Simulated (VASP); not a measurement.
Here is a VASP 6.6.1 calculation.

INCAR

```
PREC = Accurate
ENCUT = 520
EDIFF = 1E-7
ISMEAR = 0
SIGMA = 0.15
LREAL = F
LASPH = T
NELM = 100
ALGO = Normal
ISIF = 2
LWAVE = F
LCHARG = F
GGA = PE
IVDW = 12
NBANDS = 54
```

KPOINTS

```
Automatic mesh
0
Gamma
  18 18 4
```

Contents of POSCAR:

```
W2N3
1.0
    3.1262719401      0.0000000000      0.0000000000
   -1.5631359700      2.7074309192      0.0000000000
    0.0000000000      0.0000000000     15.3045659878
W N
4 6
Direct
    0.6666666667      0.3333333333      0.1546446963
    0.3333333333      0.6666666667      0.8453553037
    0.3333333333      0.6666666667      0.6546446963
    0.6666666667      0.3333333333      0.3453553037
    0.6666666667      0.3333333333      0.9182231591
    0.3333333333      0.6666666667      0.0817768409
    0.3333333333      0.6666666667      0.4182231591
    0.6666666667      0.3333333333      0.5817768409
    0.6666666667      0.3333333333      0.7500000000
    0.3333333333      0.6666666667      0.2500000000
```

Potentials or basis: VASP PAW PBE potentials, release 64 (W_sv, N).

Command:

```console
$ cat potpaw_PBE.64/W_sv/POTCAR potpaw_PBE.64/N/POTCAR > POTCAR
$ mpirun -np 1 vasp_std > vasp.out
```

(1) Predict the dispersion energy per atom.

(2) Estimate the pressure.

(3) Estimate the band gap on the k mesh.

## Answers

(1) -0.290 eV.

(2) -34.8 GPa.

(3) zero (bands 43 and 44 overlap by 1.46 eV).

Caveat: the cell differs from its parent crystal (strain +0.080 along x and y, +0.000 along z); the stress differs along the axes, from -45 to -15 GPa; spin-orbit coupling is left out, which moves the levels of the heavy elements; forces of over 1 eV/Å act on the atoms, so gaps and moduli don't describe the material at rest.

Time and hardware: the PBE+D3(BJ) single point behind this (10 atoms in its input) took 22 min of wall time on one MPI rank of Intel Xeon Platinum 8259CL (Skylake/Cascade Lake). The host was shared with other jobs.
